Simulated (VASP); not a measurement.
# Fe (Im-3m) in VASP: single point with PBEsol

Aim: the single point of Fe with PBEsol.

Program: VASP 6.6.1. These are calculated values, not measurements. Logs are shortened: lines on timing, memory, paths and dates and some standing lists are left out, and cuts for length are marked.

### Step 1. The cell of the first run

The structure is cubic, space group Im-3m (No. 229). The conventional cell has a = 2.786 Å, b = 2.786 Å, c = 2.786 Å, α = 90.00°, β = 90.00°, γ = 90.00°. Within 3.2 Å of Fe (site symmetry m-3m) lie 14 Fe at 2.41 to 2.79 Å.

### Step 2. Single point, PBEsol, collinear spin, ferromagnetic start

INCAR

```
SYSTEM = Fe
ALGO = Normal
EDIFF = 1E-6
ENCUT = 600
GGA = PS
GGA_COMPAT = .False.
ISIF = 2
ISMEAR = 0
ISPIN = 2
LASPH = .True.
LCHARG = .False.
LMAXMIX = 4
LORBIT = 11
LREAL = .False.
LWAVE = .False.
MAGMOM = 2.24
NBANDS = 14
NELM = 200
PREC = Accurate
SIGMA = 0.1
```

KPOINTS

```
k-points
0
Gamma
  20 20 20
  0 0 0
```

POSCAR

```
Fe
1.0
   -1.3927680123      1.3927680123      1.3927680123
    1.3927680123     -1.3927680123      1.3927680123
    1.3927680123      1.3927680123     -1.3927680123
Fe
1
Direct
    0.0000000000      0.0000000000      0.0000000000
```

Potentials or basis: VASP PAW PBE potentials, release 64 (Fe).

The run is started by

```bash
cat potpaw_PBE.64/Fe/POTCAR > POTCAR
mpirun -np 1 vasp_std > vasp.out
```

OUTCAR:

```text
SYSTEM = Fe
   EDIFF = 1E-6
   ENCUT = 600
   GGA = PS
   ISIF = 2
   ISMEAR = 0
   ISPIN = 2
   LASPH = .True.
   LORBIT = 11
   LREAL = .False.
   NELM = 200
   PREC = Accurate

 ion  position               nearest neighbor table
   1  0.000  0.000  0.000-

  LATTYP: Found a body centered cubic cell.
 ALAT       =     2.7855360246

  Lattice vectors:

 A1 = (  -1.3927680123,   1.3927680123,   1.3927680123)
 A2 = (   1.3927680123,  -1.3927680123,   1.3927680123)
 A3 = (   1.3927680123,   1.3927680123,  -1.3927680123)

Analysis of symmetry for initial positions (statically):
=====================================================================
 Subroutine PRICEL returns:
 Original cell was already a primitive cell.

 Routine SETGRP: Setting up the symmetry group for a
 body centered cubic supercell.

 Subroutine GETGRP returns: Found 48 space group operations
 (whereof 48 operations were pure point group operations)
 out of a pool of 48 trial point group operations.

The static configuration has the point symmetry O_h .

Analysis of symmetry for dynamics (positions and initial velocities):
=====================================================================
 Subroutine PRICEL returns:
 Original cell was already a primitive cell.

 Routine SETGRP: Setting up the symmetry group for a
 body centered cubic supercell.

 Subroutine GETGRP returns: Found 48 space group operations
 (whereof 48 operations were pure point group operations)
 out of a pool of 48 trial point group operations.

The dynamic configuration has the point symmetry O_h .

Analysis of structural, dynamic, and magnetic symmetry:
=====================================================================
 Subroutine PRICEL returns:
 Original cell was already a primitive cell.

 Routine SETGRP: Setting up the symmetry group for a
 body centered cubic supercell.

 Subroutine GETGRP returns: Found 48 space group operations
 (whereof 48 operations were pure point group operations)
 out of a pool of 48 trial point group operations.

The overall configuration has the point symmetry O_h .

 Subroutine INISYM returns: Found 48 space group operations
 (whereof 48 operations are pure point group operations),
 and found     1 'primitive' translations

----------------------------------------------------------------------------------------

                                     Primitive cell

  volume of cell :      10.8068

  direct lattice vectors                    reciprocal lattice vectors
    -1.392768012  1.392768012  1.392768012     0.000000000  0.358997332  0.358997332
     1.392768012 -1.392768012  1.392768012     0.358997332  0.000000000  0.358997332
     1.392768012  1.392768012 -1.392768012     0.358997332  0.358997332  0.000000000

  length of vectors
     2.412344960  2.412344960  2.412344960     0.507698895  0.507698895  0.507698895

  position of ions in fractional coordinates (direct lattice)
     0.000000000  0.000000000  0.000000000

  ion indices of the primitive-cell ions
   primitive index   ion index
                 1           1

----------------------------------------------------------------------------------------

 KPOINTS: k-points

Automatic generation of k-mesh.
 Grid dimensions read from file:
 generate k-points for:   20   20   20

 Generating k-lattice:

  Cartesian coordinates                     Fractional coordinates (reciprocal lattice)
     0.000000000  0.017949867  0.017949867     0.050000000  0.000000000  0.000000000
     0.017949867  0.000000000  0.017949867     0.000000000  0.050000000  0.000000000
     0.017949867  0.017949867  0.000000000     0.000000000  0.000000000  0.050000000

  Length of vectors
     0.025384945  0.025384945  0.025384945

  Shift w.r.t. Gamma in fractional coordinates (k-lattice)
     0.000000000  0.000000000  0.000000000

 Subroutine IBZKPT returns following result:
 ===========================================

 Found    256 irreducible k-points:

 Following reciprocal coordinates:
            Coordinates               Weight
  0.000000  0.000000  0.000000      1.000000
  0.050000  0.000000  0.000000     12.000000
  0.100000  0.000000  0.000000     12.000000
  0.150000  0.000000  0.000000     12.000000
  0.200000  0.000000  0.000000     12.000000
  0.250000  0.000000  0.000000     12.000000
[... 16 lines left out ...]
  0.200000  0.100000  0.000000     48.000000
  0.250000  0.100000  0.000000     48.000000
 [... further k-points ...]
   k-points           NKPTS =    256   k-points in BZ     NKDIM =    256   number of bands    NBANDS=     14
   number of dos      NEDOS =    301   number of ions     NIONS =      1
   total plane-waves  NPLWV =   8000
   dimension x,y,z NGX =    20 NGY =   20 NGZ =   20
   dimension x,y,z NGXF=    40 NGYF=   40 NGZF=   40
   ions per type =               1
   NGX,Y,Z   is equivalent  to a cutoff of  13.78, 13.78, 13.78 a.u.
   NGXF,Y,Z  is equivalent  to a cutoff of  27.57, 27.57, 27.57 a.u.
 SYSTEM =  Fe
   PREC   = accura    normal or accurate (medium, high low for compatibility)
   ISTART =      0    job   : 0-new  1-cont  2-samecut
   ICHARG =      2    charge: 1-file 2-atom 10-const
   ISPIN  =      2    spin polarized calculation?
   LNONCOLLINEAR =      F non collinear calculations
   LSORBIT =      F    spin-orbit coupling
   LASPH  =      T    aspherical Exc in radial PAW
   ENCUT  =  600.0 eV  44.10 Ry    6.64 a.u.   4.82  4.82  4.82*2*pi/ulx,y,z
   NELM   =    200;   NELMIN=  2; NELMDL= -5     # of ELM steps
   EDIFF  = 0.1E-05   stopping-criterion for ELM
   LREAL  =      F    real-space projection
   EDIFFG = 0.1E-04   stopping-criterion for IOM
   NSW    =      0    number of steps for IOM
   IBRION =     -1    ionic relax: 0-MD 1-quasi-New 2-CG
   NFREE  =      0    steps in history (QN), initial steepest desc. (CG)
   ISIF   =      2    stress and relaxation
   ISYM   =      2    0-nonsym 1-usesym 2-fastsym
   POTIM  = 0.5000    time-step for ionic-motion
   TEBEG  =    0.0;   TEEND  =   0.0 temperature during run
   PSTRESS=    0.0 pullay stress
   NELECT =       8.0000    total number of electrons
   NUPDOWN=      -1.0000    fix difference up-down
   EMIN   =  10.00;   EMAX   =-10.00  energy-range for DOS
   EFERMI =   0.00;   METHOD = LEGACY
   ISMEAR =     0;   SIGMA  =   0.10  broadening in eV -4-tet -1-fermi 0-gaus
   EFERMI_NEDOS =   21; number of points for ismear=-14 and -15
   IALGO  =     38    algorithm
   IMIX   =      4    mixing-type and parameters
     AMIX     =   0.40;   BMIX     =  1.00
     AMIX_MAG =   1.60;   BMIX_MAG =  1.00
  volume/ion in A,a.u.               =      10.81        72.93
  Fermi-wavevector in a.u.,A,eV,Ry     =   1.480947  2.798583 29.840333  2.193203
  Thomas-Fermi vector in A             =   2.594918
   LORBIT       =     11    0 simple, 1 ext, 2 COOP (PROOUT), +10 PAW based schemes
   GGA     = PS    functional components
   LHFCALC =     F    Hartree Fock is set to
   AEXX    =    0.0000 exact exchange contribution
   IVDW    =     0    specifies the selected vdW correction
   LEPSILON=     F    determine dielectric tensor
   LRPA    =     F    only Hartree local field effects (RPA)
 spin polarized calculation
 Gauss-broadening in eV      SIGMA  =   0.10
  energy-cutoff  :      600.00
  volume of cell :       10.81
 maximum number of plane-waves:       372
   NGX =  9   NGY =  9   NGZ =  9

 number of electron       8.0000000 magnetization       2.0911086

 Free energy of the ion-electron system (eV)
  ---------------------------------------------------
  ext. energy  EPLUGINS =         0.00000000
  ---------------------------------------------------
  free energy    TOTEN  =        -8.92111608 eV

  energy without entropy =       -8.91687935  energy(sigma->0) =       -8.91899771

 E-fermi :   6.2072     XC(G=0): -13.5663

 val. band max:        6.2045340530   @ k =  -0.4500   0.4500   0.0500
 cond. band min:       6.2176643991   @ k =  -0.4000   0.4500   0.0500
 fundamental gap:      0.0131303461
 Fermi energy:         6.2071717375

 spin component 1

 k-point     1 :       0.0000    0.0000    0.0000
  band No.  band energies     occupation
      1      -2.6251      1.00000
      2       3.7917      1.00000
      3       3.7917      1.00000
      4       3.7917      1.00000
      5       5.1509      1.00000
      6       5.1509      1.00000
      7      31.6127      0.00000
      8      31.6127      0.00000
      9      31.6127      0.00000
     10      37.0451      0.00000
     11      37.0451      0.00000
     12      39.6153      0.00000
     13      39.6153      0.00000
     14      39.6153      0.00000

 k-point     2 :       0.0500    0.0000    0.0000
  band No.  band energies     occupation
      1      -2.5169      1.00000
      2       3.7605      1.00000
      3       3.7895      1.00000
      4       3.8522      1.00000
      5       5.1189      1.00000
      6       5.1534      1.00000
      7      30.9278      0.00000
      8      31.4723      0.00000
      9      31.5525      0.00000
     10      36.6088      0.00000
     11      37.4406      0.00000
     12      38.0343      0.00000
     13      38.2687      0.00000
     14      39.8872      0.00000
[... 343 lines left out ...]
      1      -0.0212      1.00000
      2       3.1856      1.00000
      3       3.4143      1.00000
      4       4.8703      1.00000
      5       5.3019      1.00000
      6       5.4356      1.00000
      7      22.6550      0.00000
      8      25.7303      0.00000
      9      29.7489      0.00000
     10      32.0439      0.00000
     11      36.4838      0.00000
     12      37.6170      0.00000
     13      43.1534      0.00000
     14      43.8545      0.00000

 k-point    24 :       0.2500    0.1000    0.0000
  band No.  band energies     occupation
      1       0.6311      1.00000
      2       3.0079      1.00000
      3       3.4965      1.00000
      4       4.9526      1.00000
      5       5.3678      1.00000
      6       5.9674      0.99965
      7      20.3533      0.00000
      8      24.8561      0.00000
      9      28.5709      0.00000
     10      31.9193      0.00000
     11      36.6010      0.00000
     12      38.0865      0.00000
     13      43.8544      0.00000
     14      46.0649      0.00000

 [... further k-points ...]

 spin component 2

 k-point     1 :       0.0000    0.0000    0.0000
  band No.  band energies     occupation
      1      -2.3594      1.00000
      2       5.6094      1.00000
      3       5.6095      1.00000
      4       5.6095      1.00000
      5       7.7161      0.00000
      6       7.7162      0.00000
      7      31.5417      0.00000
      8      31.5417      0.00000
      9      31.5417      0.00000
     10      37.3728      0.00000
     11      37.3728      0.00000
     12      40.3290      0.00000
     13      40.3290      0.00000
     14      40.3290      0.00000

 k-point     2 :       0.0500    0.0000    0.0000
  band No.  band energies     occupation
      1      -2.2507      1.00000
      2       5.5727      1.00000
      3       5.6036      1.00000
      4       5.6746      1.00000
      5       7.6753      0.00000
      6       7.7188      0.00000
      7      30.9570      0.00000
      8      31.4295      0.00000
      9      31.5160      0.00000
     10      36.9928      0.00000
     11      37.7904      0.00000
     12      38.8812      0.00000
     13      39.0527      0.00000
     14      40.5722      0.00000
[... 343 lines left out ...]
      1       0.3450      1.00000
      2       4.8953      1.00000
      3       5.0963      1.00000
      4       7.2473      0.00000
      5       7.3223      0.00000
      6       7.9071      0.00000
      7      23.3508      0.00000
      8      26.2072      0.00000
      9      30.3922      0.00000
     10      32.3120      0.00000
     11      36.9453      0.00000
     12      38.1378      0.00000
     13      43.5052      0.00000
     14      44.4068      0.00000

 k-point    24 :       0.2500    0.1000    0.0000
  band No.  band energies     occupation
      1       1.1482      1.00000
      2       4.6891      1.00000
      3       5.0323      1.00000
      4       7.3045      0.00000
      5       7.8086      0.00000
      6       8.0147      0.00000
      7      21.1669      0.00000
      8      25.3375      0.00000
      9      29.1789      0.00000
     10      32.2709      0.00000
     11      37.1559      0.00000
     12      38.5098      0.00000
     13      44.1778      0.00000
     14      46.5876      0.00000

 [... further k-points ...]

------------------------ aborting loop because EDIFF is reached ----------------------------------------

  FORCE on cell =-STRESS in cart. coord.  units (eV):
  Direction    XX          YY          ZZ          XY          YZ          ZX
  --------------------------------------------------------------------------------------
  -------------------------------------------------------------------------------------
  Total       -0.0037424     -0.0037424     -0.0037424      0.0000000     -0.0000000     -0.0000000
  in kB       -0.5548407     -0.5548407     -0.5548407      0.0000000     -0.0000000     -0.0000000
  external PRESSURE =      -0.5548407 kB  Pullay stress =       0.0000000 kB

 VOLUME and BASIS-vectors are now :
 -----------------------------------------------------------------------------
  energy-cutoff  :      600.00
  volume of cell :       10.81
      direct lattice vectors                 reciprocal lattice vectors
    -1.392768012  1.392768012  1.392768012     0.000000000  0.358997332  0.358997332
     1.392768012 -1.392768012  1.392768012     0.358997332  0.000000000  0.358997332
     1.392768012  1.392768012 -1.392768012     0.358997332  0.358997332  0.000000000

 POSITION                                       TOTAL-FORCE (eV/Angst)
 -----------------------------------------------------------------------------------
      0.00000      0.00000      0.00000         0.000000      0.000000     -0.000000
 -----------------------------------------------------------------------------------
    total drift:                                0.000000      0.000000      0.000000

  FREE ENERGIE OF THE ION-ELECTRON SYSTEM (eV)
  ---------------------------------------------------
  free  energy   TOTEN  =        -8.9211160757 eV

  energy  without entropy=       -8.9168793453  energy(sigma->0) =       -8.91899771

 total charge

# of ion       s       p       d       tot
------------------------------------------
    1        0.512   0.592   6.278   7.382

 magnetization (x)

# of ion       s       p       d       tot
------------------------------------------
    1       -0.012  -0.049   2.134   2.072
```

It took 70 s on 1 thread of Intel Xeon (Emerald Rapids), shared host; peak memory 0.19 GiB.

Results:

```
Free energy                                           : -8.9211 eV
Pressure                                              : -0.1 GPa
Net moment                                            : 2.09 μB per cell
Site moments                                          : Fe +2.07 μB
Valence electrons inside the program's atomic spheres : Fe 7.38
```

Caveat: the PAW data sets were made with another functional, which shifts forces and pressure a little.
